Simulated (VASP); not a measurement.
A run of VASP 6.6.1 is set up as follows.

POSCAR

```
MnO
1.0
    0.0000000000      2.2688542787      2.2688542787
    2.2688542787      0.0000000000      2.2688542787
    2.2688542787      2.2688542787      0.0000000000
Mn O
1 1
Direct
    0.0000000000      0.0000000000      0.0000000000
    0.5000000000      0.5000000000      0.5000000000
```

INCAR.step1

```
SYSTEM = MnO
  PREC = Accurate
  ENCUT = 660
  ISMEAR = 0
  SIGMA = 0.1
  LREAL = .False.
  LASPH = .True.
  NELM = 200
  ISPIN = 2
  MAGMOM = 4.69 0.28
  LMAXMIX = 4
  NBANDS = 20
  GGA = PE
  ALGO = Normal
  EDIFF = 1E-5
  LWAVE = .True.
  LCHARG = .False.
  GGA_COMPAT = .False.
```

File INCAR.step2:

```
SYSTEM = MnO
  PREC = Accurate
  ENCUT = 660
  EDIFF = 1E-6
  ISMEAR = 0
  SIGMA = 0.1
  LREAL = .False.
  LASPH = .True.
  NELM = 200
  ALGO = Normal
  ISIF = 2
  LWAVE = .False.
  LCHARG = .False.
  ISPIN = 2
  MAGMOM = 4.69 0.28
  LORBIT = 11
  LMAXMIX = 4
  METAGGA = R2SCAN
  LMIXTAU = .True.
  NBANDS = 20
  ISTART = 1
  GGA_COMPAT = .False.
```

The input KPOINTS:

```
Automatic mesh
0
Gamma
  16 16 16
  0 0 0
```

Potentials or basis: VASP PAW PBE potentials, release 64 (Mn_pv, O).

The run is started by

```sh
$ cat potpaw_PBE.64/Mn_pv/POTCAR potpaw_PBE.64/O/POTCAR > POTCAR
$ cp INCAR.step1 INCAR
$ mpirun -np 1 vasp_std > vasp.out
$ cp INCAR.step2 INCAR
$ mpirun -np 1 vasp_std > vasp.out
```

Q: Predict the net moment.

A: 5.00 μB per cell.

Q: Predict the pressure.

A: -8.6 GPa.

Caveat: the cell stands under tension; the PAW data sets were made with another functional, which shifts forces and pressure a little; a cell with one magnetic atom can't hold antiferromagnetic order, which such compounds often take.

Cost: the r2SCAN single point behind this (2 atoms in its input) took 8.8 min on one MPI rank of virtual AMD Turin. The host was shared with other jobs, which can slow a run.
